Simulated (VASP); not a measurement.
# CdC2 (I4/mmm) in VASP: further runs

The runs below take CdC2 through vibrations by perturbation theory, with PBE.

All numbers are computed with VASP 6.6.1; they aren't measurements. Logs are shortened: lines on timing, memory, paths and dates and some standing lists are left out, and cuts for length are marked.

## (1) The cell of the first run

Symmetry: I4/mmm, No. 139, tetragonal system. The conventional cell has a = 3.780 Å, b = 3.780 Å, c = 5.526 Å, α = 90.00°, β = 90.00°, γ = 90.00°. Within 2.8 Å of Cd (site symmetry 4/mmm) lie 10 C at 2.14 to 2.74 Å. Within 1.7 Å of C (site symmetry 4mm) lie 1 C at 1.25 Å.

## (2) Vibrations by perturbation theory, PBE

Contents of INCAR:

```
SYSTEM = CdC2
PREC = Accurate
ENCUT = 520
EDIFF = 1E-8
ISMEAR = 0
SIGMA = 0.01
LREAL = .False.
LASPH = .True.
NELM = 60
ALGO = Normal
ISIF = 2
LWAVE = .False.
LCHARG = .False.
GGA = PE
NBANDS = 17
IBRION = 8
NSW = 1
LEPSILON = .True.
```

Contents of KPOINTS:

```
regular mesh
0
Gamma
  8 8 8
  0 0 0
```

Contents of POSCAR:

```
CdC2
1.0
   -1.8899607010      1.8899607010      2.7628932400
    1.8899607010     -1.8899607010      2.7628932400
    1.8899607010      1.8899607010     -2.7628932400
Cd C
1 2
Direct
    0.0000000000      0.0000000000      0.0000000000
    0.6127180617      0.6127180617      0.0000000000
    0.3872819383      0.3872819383      0.0000000000
```

Potentials or basis: VASP PAW PBE potentials, release 64 (Cd, C).

On the command line:

```
> cat potpaw_PBE.64/Cd/POTCAR potpaw_PBE.64/C/POTCAR > POTCAR
> mpirun -np 1 vasp_std > vasp.out
```

OUTCAR:

```text
SYSTEM = CdC2
   PREC = Accurate
   ENCUT = 520
   EDIFF = 1E-8
   ISMEAR = 0
   LREAL = .False.
   LASPH = .True.
   NELM = 60
   ISIF = 2
   GGA = PE
   IBRION = 8
   NSW = 1
   LEPSILON = .True.

 ion  position               nearest neighbor table
   1  0.000  0.000  0.000-   2 2.14   3 2.14   2 2.74   3 2.74   2 2.74   2 2.74   2 2.74   3 2.74
                             3 2.74   3 2.74
   2  0.613  0.613  0.000-   3 1.25   1 2.14   1 2.74   1 2.74   1 2.74   1 2.74
   3  0.387  0.387  0.000-   2 1.25   1 2.14   1 2.74   1 2.74   1 2.74   1 2.74

  LATTYP: Found a body centered tetragonal cell.
 ALAT       =     3.7799214020
 C/A-ratio  =     1.4618786722

  Lattice vectors:

 A1 = (  -1.8899607010,   1.8899607010,   2.7628932400)
 A2 = (   1.8899607010,  -1.8899607010,   2.7628932400)
 A3 = (   1.8899607010,   1.8899607010,  -2.7628932400)

Analysis of symmetry for initial positions (statically):
=====================================================================
 Subroutine PRICEL returns:
 Original cell was already a primitive cell.

 Routine SETGRP: Setting up the symmetry group for a
 body centered tetragonal supercell.

 Subroutine GETGRP returns: Found 16 space group operations
 (whereof 16 operations were pure point group operations)
 out of a pool of 16 trial point group operations.

The static configuration has the point symmetry D_4h.

Analysis of symmetry for dynamics (positions and initial velocities):
=====================================================================
 Subroutine PRICEL returns:
 Original cell was already a primitive cell.

 Routine SETGRP: Setting up the symmetry group for a
 body centered tetragonal supercell.

 Subroutine GETGRP returns: Found 16 space group operations
 (whereof 16 operations were pure point group operations)
 out of a pool of 16 trial point group operations.

The dynamic configuration has the point symmetry D_4h.

[... 742 lines left out ...]
  x     0.00000     0.00000     0.00000     0.00000     0.00000     0.00000
  y     0.00000     0.00000     0.00000     0.00000     0.00000     0.00000
  z     0.00000     0.00000     0.00000     0.00000     0.00000     0.00000

 PIEZOELECTRIC TENSOR (including local field effects)  for field in x, y, z        (C/m^2)
          XX          YY          ZZ          XY          YZ          ZX
  --------------------------------------------------------------------------------
  x     0.00000     0.00000     0.00000     0.00000     0.00000     0.00000
  y     0.00000     0.00000     0.00000     0.00000     0.00000     0.00000
  z     0.00000     0.00000     0.00000     0.00000     0.00000     0.00000

 BORN EFFECTIVE CHARGES (including local field effects) (in |e|, cummulative output)
 ---------------------------------------------------------------------------------
 ion    1
    1     2.65094     0.00000     0.00000
    2     0.00000     2.65094     0.00000
    3     0.00000     0.00000     1.96180
 ion    2
    1    -1.32547     0.00000     0.00000
    2     0.00000    -1.32547     0.00000
    3     0.00000     0.00000    -0.98090
 ion    3
    1    -1.32547    -0.00000     0.00000
    2    -0.00000    -1.32547     0.00000
    3     0.00000     0.00000    -0.98090

 INTERNAL STRAIN TENSOR FOR ION    3 for displacements in x,y,z  (eV/Angst):
          X           Y           Z          XY          YZ          ZX
  --------------------------------------------------------------------------------
  x     0.00000     0.00000     0.00000     0.00000     0.00000    -1.54089
  y     0.00000     0.00000     0.00000     0.00000    -2.20404     0.00000
  z    -0.99796    -0.99796    77.36531     0.00000     0.00000     0.00000

 SECOND DERIVATIVES (NOT SYMMETRIZED)
 ------------------------------------
               1X          1Y          1Z          2X          2Y          2Z          3X          3Y          3Z
  1X     0.766693    0.000000    0.000000   -0.383347    0.000000    0.000000   -0.383347    0.000000    0.000000
  1Y     0.000000    0.766693    0.000000    0.000000   -0.383347    0.000000    0.000000   -0.383347    0.000000
  1Z     0.000000    0.000000  -17.947861    0.000000   -0.000000    8.973931    0.000000    0.000000    8.973931
  2X    -0.377020    0.000000    0.000000   -2.356179    0.000000    0.000000    2.733199    0.000000    0.000000
  2Y     0.000000   -0.377020    0.000000    0.000000   -2.356179    0.000000    0.000000    2.733199    0.000000
  2Z     0.000000    0.000000    8.971146    0.000000   -0.000000  -92.374395    0.000000   -0.000000   83.403249
  3X    -0.377020    0.000000    0.000000    2.733199    0.000000    0.000000   -2.356179    0.000000    0.000000
  3Y     0.000000   -0.377020    0.000000    0.000000    2.733199    0.000000    0.000000   -2.356179    0.000000
  3Z     0.000000    0.000000    8.971146    0.000000   -0.000000   83.403249    0.000000   -0.000000  -92.374395

 Eigenvectors and eigenvalues of the dynamical matrix
 ----------------------------------------------------

   1 f  =   59.805753 THz   375.770628 2PiTHz 1994.905188 cm-1   247.336609 meV
             X         Y         Z           dx          dy          dz
      0.000000  0.000000  0.000000    -0.000000    0.000000    0.000000
      0.000000  0.000000  3.385749     0.000000   -0.000000   -0.707107
      0.000000  0.000000  2.140037    -0.000000    0.000000    0.707107
[... 43 lines left out ...]
   9 f/i=    3.055918 THz    19.200897 2PiTHz  101.934440 cm-1    12.638254 meV
             X         Y         Z           dx          dy          dz
      0.000000  0.000000  0.000000    -0.014015   -0.422266    0.000000
      0.000000  0.000000  3.385749     0.021259    0.640543    0.000000
      0.000000  0.000000  2.140037     0.021259    0.640543    0.000000

--------------------------------------------------------------------------------------------------------

 MACROSCOPIC STATIC DIELECTRIC TENSOR IONIC CONTRIBUTION
 ------------------------------------------------------
          -0.000000    -0.000000     0.000000
           0.000000    -0.000000    -0.000000
           0.000000    -0.000000     0.983054
 ------------------------------------------------------

 ELASTIC MODULI CONTR FROM IONIC RELAXATION (kBar)
 Direction    XX          YY          ZZ          XY          YZ          ZX
 --------------------------------------------------------------------------------
 XX          -0.4599     -0.4599     35.6538      0.0000     -0.0000      0.0000
 YY          -0.4599     -0.4599     35.6538      0.0000     -0.0000      0.0000
 ZZ          35.6538     35.6538  -2764.0116      0.0000      0.0000     -0.0000
 XY           0.0000      0.0000      0.0000      0.0000      0.0000      0.0000
 YZ          -0.0000     -0.0000      0.0000      0.0000    -77.4792     -0.0000
 ZX           0.0000      0.0000     -0.0000      0.0000     -0.0000    -37.8693
 --------------------------------------------------------------------------------

 PIEZOELECTRIC TENSOR IONIC CONTR  for field in x, y, z        (C/m^2)
          XX          YY          ZZ          XY          YZ          ZX
  --------------------------------------------------------------------------------
  x    -0.00000    -0.00000     0.00000     0.00000     0.00000    -0.00000
  y     0.00000     0.00000    -0.00000     0.00000     0.00000    -0.00000
  z     0.00000     0.00000    -0.00000     0.00000     0.00000     0.00000
```

stdout:

```text
POSCAR found type information on POSCAR CdC
 POSCAR found :  2 types and       3 ions
 scaLAPACK will be used
 LDA part: xc-table for (Slater+PW92), standard interpolation
 POSCAR, INCAR and KPOINTS ok, starting setup
 FFT: planning ... GRIDC
 FFT: planning ... GRID_SOFT
 FFT: planning ... GRID
 WAVECAR not read
[... 32 lines left out ...]
 first order change of Fermi-energy  -0.25988E-04
 force on displaced ion       1 direction 3 :  -0.000  -0.000 -17.948
 Born effective charge ion    1 direction 3 :   0.000   0.000   1.962
 Linear response progress:
 first order change of Fermi-energy  -0.24190E-04
 force on displaced ion       2 direction 1 :  -2.356   0.000  -0.002
 Born effective charge ion    2 direction 1 :  -1.326   0.000   0.000
 Linear response progress:
 first order change of Fermi-energy   0.99379E+00
 force on displaced ion       2 direction 3 :  -0.000  -0.000 -92.374
 Born effective charge ion    2 direction 3 :   0.000   0.000  -0.979
 Born effective charges drift removed
 Linear response finished
```

It took 6.1 min on 1 thread of Intel Xeon 6975P-C (Granite Rapids), shared host; peak memory 0.37 GiB.

Results:

| Property | Result |
| --- | --- |
| Electronic dielectric tensor (diagonal) | 5.01, 5.01, 6.29 |
| Born charges (mean of the diagonal) | Cd +2.42; C -1.21 e |
| Highest phonon frequency at Γ | 1995 cm⁻¹ |
| Most unstable mode | 102i cm⁻¹ |

Phonon frequencies in cm⁻¹ (negative: imaginary):
| q point | frequencies |
| --- | --- |
| (0.000, 0.000, 0.000) | -102 -102 0 0 0 339 339 497 1995 |

Electronic dielectric tensor:
```
5.01 0.00 0.00
0.00 5.01 0.00
0.00 0.00 6.29
```

Born effective charge tensors (e):
atom 1, Cd
```
2.65 0.00 0.00
0.00 2.65 0.00
0.00 0.00 1.96
```
atom 2, C
```
-1.33  0.00  0.00
 0.00 -1.33  0.00
 0.00  0.00 -0.98
```
atom 3, C
```
-1.33  0.00  0.00
 0.00 -1.33  0.00
 0.00  0.00 -0.98
```

Caveat: the cell stands under pressure or tension, which shifts response properties; some modes are imaginary.

## (3) Vibrations by perturbation theory, PBE

This run uses another cell than the first one, of 14.90 Å³/atom.

INCAR: that of step 2 with these lines changed.

```diff
@@ -12,5 +12,4 @@
 LWAVE = .False.
-LCHARG = .False.
+LCHARG = .True.
 GGA = PE
-NBANDS = 17
 IBRION = 8
```

KPOINTS is that of step 2.

Contents of POSCAR:

```
CdC2
1.0
   -2.0184814925      2.0184814925      2.7429214778
    2.0184814925     -2.0184814925      2.7429214778
    2.0184814925      2.0184814925     -2.7429214778
Cd C
1 2
Direct
    0.0000000000      0.0000000000      0.0000000000
    0.6134205776      0.6134205776      0.0000000000
    0.3865794224      0.3865794224      0.0000000000
```

Potentials or basis: VASP PAW PBE potentials, release 64 (Cd, C).

On the command line:

```
> cat potpaw_PBE.64/Cd/POTCAR potpaw_PBE.64/C/POTCAR > POTCAR
> mpirun -np 1 vasp_std > vasp.out
```

OUTCAR:

```text
SYSTEM = CdC2
   PREC = Accurate
   ENCUT = 520
   EDIFF = 1E-8
   ISMEAR = 0
   LREAL = .False.
   LASPH = .True.
   NELM = 60
   ISIF = 2
   GGA = PE
   IBRION = 8
   NSW = 1
   LEPSILON = .True.

 ion  position               nearest neighbor table
   1  0.000  0.000  0.000-   2 2.12   3 2.12   2 2.92   3 2.92   2 2.92   2 2.92   2 2.92   3 2.92
                             3 2.92   3 2.92
   2  0.613  0.613  0.000-   3 1.24   1 2.12   1 2.92   1 2.92   1 2.92   1 2.92
   3  0.387  0.387  0.000-   2 1.24   1 2.12   1 2.92   1 2.92   1 2.92   1 2.92

  LATTYP: Found a body centered tetragonal cell.
 ALAT       =     4.0369629850
 C/A-ratio  =     1.3589034569

  Lattice vectors:

 A1 = (  -2.0184814925,   2.0184814925,   2.7429214778)
 A2 = (   2.0184814925,  -2.0184814925,   2.7429214778)
 A3 = (   2.0184814925,   2.0184814925,  -2.7429214778)

[... 738 lines left out ...]
  2Y     0.000000   -0.497901    0.000000    0.000000   -2.050929    0.000000    0.000000    2.548829    0.000000
  2Z     0.000000    0.000000   10.085251    0.000000   -0.000000  -93.967730    0.000000   -0.000000   83.882480
  3X    -0.497901    0.000000    0.000000    2.548829    0.000000    0.000000   -2.050929    0.000000    0.000000
  3Y     0.000000   -0.497901    0.000000    0.000000    2.548829    0.000000    0.000000   -2.050929    0.000000
  3Z     0.000000    0.000000   10.085251    0.000000   -0.000000   83.882480    0.000000   -0.000000  -93.967730

 Eigenvectors and eigenvalues of the dynamical matrix
 ----------------------------------------------------

   1 f  =   60.157300 THz   377.979462 2PiTHz 2006.631525 cm-1   248.790489 meV
             X         Y         Z           dx          dy          dz
      0.000000  0.000000  0.000000     0.000000    0.000000   -0.000000
      0.000000  0.000000  3.365129    -0.000000   -0.000000   -0.707107
      0.000000  0.000000  2.120714     0.000000    0.000000    0.707107
[... 43 lines left out ...]
   9 f/i=    3.510889 THz    22.059566 2PiTHz  117.110649 cm-1    14.519863 meV
             X         Y         Z           dx          dy          dz
      0.000000  0.000000  0.000000    -0.419997    0.040975   -0.000000
      0.000000  0.000000  3.365129     0.638034   -0.062247   -0.000000
      0.000000  0.000000  2.120714     0.638034   -0.062247   -0.000000

--------------------------------------------------------------------------------------------------------

 MACROSCOPIC STATIC DIELECTRIC TENSOR IONIC CONTRIBUTION
 ------------------------------------------------------
           0.000000     0.000000    -0.000000
          -0.000000     0.000000     0.000000
          -0.000000     0.000000     0.791714
 ------------------------------------------------------

 ELASTIC MODULI CONTR FROM IONIC RELAXATION (kBar)
 Direction    XX          YY          ZZ          XY          YZ          ZX
 --------------------------------------------------------------------------------
 XX          -0.1461     -0.1461     18.7372      0.0000     -0.0000     -0.0000
 YY          -0.1461     -0.1461     18.7372      0.0000     -0.0000     -0.0000
 ZZ          18.7372     18.7372  -2403.5550      0.0000      0.0000      0.0000
 XY           0.0000      0.0000      0.0000      0.0000      0.0000      0.0000
 YZ          -0.0000     -0.0000      0.0000      0.0000    -53.0555     -0.0000
 ZX          -0.0000     -0.0000      0.0000      0.0000     -0.0000    -26.8777
 --------------------------------------------------------------------------------

 PIEZOELECTRIC TENSOR IONIC CONTR  for field in x, y, z        (C/m^2)
          XX          YY          ZZ          XY          YZ          ZX
  --------------------------------------------------------------------------------
  x     0.00000     0.00000    -0.00000     0.00000     0.00000    -0.00000
  y    -0.00000    -0.00000     0.00000     0.00000    -0.00000     0.00000
  z    -0.00000    -0.00000     0.00000     0.00000    -0.00000    -0.00000
```

OSZICAR:

```text
N       E                     dE             d eps       ncg     rms          rms(c)
DAV:   1     0.113821695219E+03    0.11382E+03   -0.10857E+04  1708   0.135E+03
DAV:   2    -0.136763336892E+02   -0.12750E+03   -0.12261E+03  1958   0.313E+02
DAV:   3    -0.194568721081E+02   -0.57805E+01   -0.57642E+01  1946   0.692E+01
DAV:   4    -0.195027236381E+02   -0.45852E-01   -0.45831E-01  1874   0.669E+00
[... 190 lines left out ...]
RMM:   9    -0.137059734551E+00   -0.49754E-06    0.95355E-10  2543   0.507E-04    0.163E-04
RMM:  10    -0.137059669415E+00    0.65136E-07   -0.31192E-09  2660   0.200E-04    0.169E-05
RMM:  11    -0.137059721963E+00   -0.52548E-07    0.54523E-09  2738   0.422E-05    0.858E-06
RMM:  12    -0.137059693601E+00    0.28362E-07    0.15169E-08  2673   0.398E-05    0.173E-06
RMM:  13    -0.137059691526E+00    0.20753E-08   -0.14676E-08  2363   0.208E-05    0.592E-07
 Linear response finished
```

stdout:

```text
POSCAR found type information on POSCAR CdC
 POSCAR found :  2 types and       3 ions
 scaLAPACK will be used
 LDA part: xc-table for (Slater+PW92), standard interpolation
 POSCAR, INCAR and KPOINTS ok, starting setup
 FFT: planning ... GRIDC
 FFT: planning ... GRID_SOFT
 FFT: planning ... GRID
 WAVECAR not read
[... 32 lines left out ...]
 first order change of Fermi-energy   0.42620E-04
 force on displaced ion       1 direction 3 :  -0.000  -0.000 -20.165
 Born effective charge ion    1 direction 3 :   0.000   0.000   1.986
 Linear response progress:
 first order change of Fermi-energy   0.46777E-04
 force on displaced ion       2 direction 1 :  -2.051   0.000  -0.001
 Born effective charge ion    2 direction 1 :  -1.255   0.000   0.000
 Linear response progress:
 first order change of Fermi-energy   0.24220E+01
 force on displaced ion       2 direction 3 :  -0.000  -0.000 -93.968
 Born effective charge ion    2 direction 3 :   0.000   0.000  -0.991
 Born effective charges drift removed
 Linear response finished
```

Run time: 5.5 min. Hardware: 1 thread of Intel Xeon 6975P-C (Granite Rapids), shared host; peak memory 0.36 GiB.

What came out:

- Electronic dielectric tensor (diagonal): 4.43, 4.43, 5.80
- Born charges (mean of the diagonal): Cd +2.33; C -1.17 e
- Highest phonon frequency at Γ: 2007 cm⁻¹
- Most unstable mode: 117i cm⁻¹

Phonon frequencies in cm⁻¹ (negative: imaginary):
```csv
q point,frequencies
"(0.000, 0.000, 0.000)",-117 -117 0 0 0 323 323 526 2007
```

Electronic dielectric tensor:
```
4.43 0.00 0.00
0.00 4.43 0.00
0.00 0.00 5.80
```

Born effective charge tensors (e):
atom 1, Cd
```
2.51 0.00 0.00
0.00 2.51 0.00
0.00 0.00 1.99
```
atom 2, C
```
-1.25  0.00  0.00
 0.00 -1.25  0.00
 0.00  0.00 -0.99
```
atom 3, C
```
-1.25  0.00  0.00
 0.00 -1.25  0.00
 0.00  0.00 -0.99
```

Caveat: the cell stands under pressure or tension, which shifts response properties; some modes are imaginary.
